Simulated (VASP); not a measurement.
Set up this calculation in VASP 6.6.1, as the native input.

```yaml
Task: single point
Functional: r2SCAN
Potentials_or_basis: VASP PAW PBE potentials, release 64 (Au, C)
Cutoff: 520 eV
k_mesh: 12 × 12 × 1
Occupations: gaussian, width 0.1 eV
Spin: no spin polarisation
Dipole_correction: yes
Further_INCAR_settings: ALGO = Normal; EDIFF = 1e-06; NBANDS = 32
```

The system is Au4C, a slab with vacuum.

```
Au C
1.0
     2.91621    0.00000    0.00000
    -1.45810    2.52551    0.00000
     0.00000    0.00000   26.14322
Au C
4 1
Cartesian
  1.4581 0.8418 8.5000
  0.0000 1.6837 10.8811
  -0.0054 0.0031 13.3015
  1.4565 0.8428 15.6930
  1.4583 -0.8419 16.9417
```

The input as run:

POSCAR

```
Au4C
1.0
    2.9162060726      0.0000000000      0.0000000000
   -1.4581030363      2.5255085416      0.0000000000
    0.0000000000      0.0000000000     26.1432168628
Au C
4 1
Direct
    0.6666666667      0.3333333333      0.3251321383
    0.3333333333      0.6666666667      0.4162101529
   -0.0012291185      0.0012291185      0.5087932975
    0.6662908621      0.3337091379      0.6002692886
    0.3333746393     -0.3333746393      0.6480338749
```

INCAR.step1

```
  PREC = Accurate
  ENCUT = 520
  ISMEAR = 0
  SIGMA = 0.1
  LREAL = F
  LASPH = T
  NELM = 100
  LDIPOL = T
  IDIPOL = 3
  DIPOL = 0.5 0.5 0.500
  NBANDS = 32
  GGA = PE
  ALGO = Normal
  EDIFF = 1E-4
  LWAVE = T
  LCHARG = F
```

INCAR.step2

```
  PREC = Accurate
  ENCUT = 520
  EDIFF = 1E-6
  ISMEAR = 0
  SIGMA = 0.1
  LREAL = F
  LASPH = T
  NELM = 100
  ALGO = Normal
  ISIF = 2
  LWAVE = F
  LCHARG = T
  LDIPOL = T
  IDIPOL = 3
  DIPOL = 0.5 0.5 0.500
  METAGGA = R2SCAN
  LMIXTAU = T
  LELF = T
  LVHAR = T
  LVACPOTAV = T
  NBANDS = 32
  ISTART = 1
```

KPOINTS

```
Automatic mesh
0
Gamma
  12 12 1
```

Potentials or basis: VASP PAW PBE potentials, release 64 (Au, C).

Run with:

```console
$ cat potpaw_PBE.64/Au/POTCAR potpaw_PBE.64/C/POTCAR > POTCAR
$ cp INCAR.step1 INCAR
$ mpirun -np 1 vasp_std > vasp.out
$ cp INCAR.step2 INCAR
$ mpirun -np 1 vasp_std > vasp.out
```

It gave:

```json
{
  "Largest force": "0.222 eV/Å",
  "Band gap on the k mesh": "zero (bands 24 and 25 overlap by 2.44 eV)"
}
```

Caveat: the PAW data sets were made with another functional, which shifts forces and pressure a little; spin-orbit coupling is left out, which moves the levels of the heavy elements.

It took 28 min on 1 thread of Intel(R) Xeon(R) Platinum 8488C (Sapphire Rapids), with other jobs on the host, peak memory 0.5 GiB.
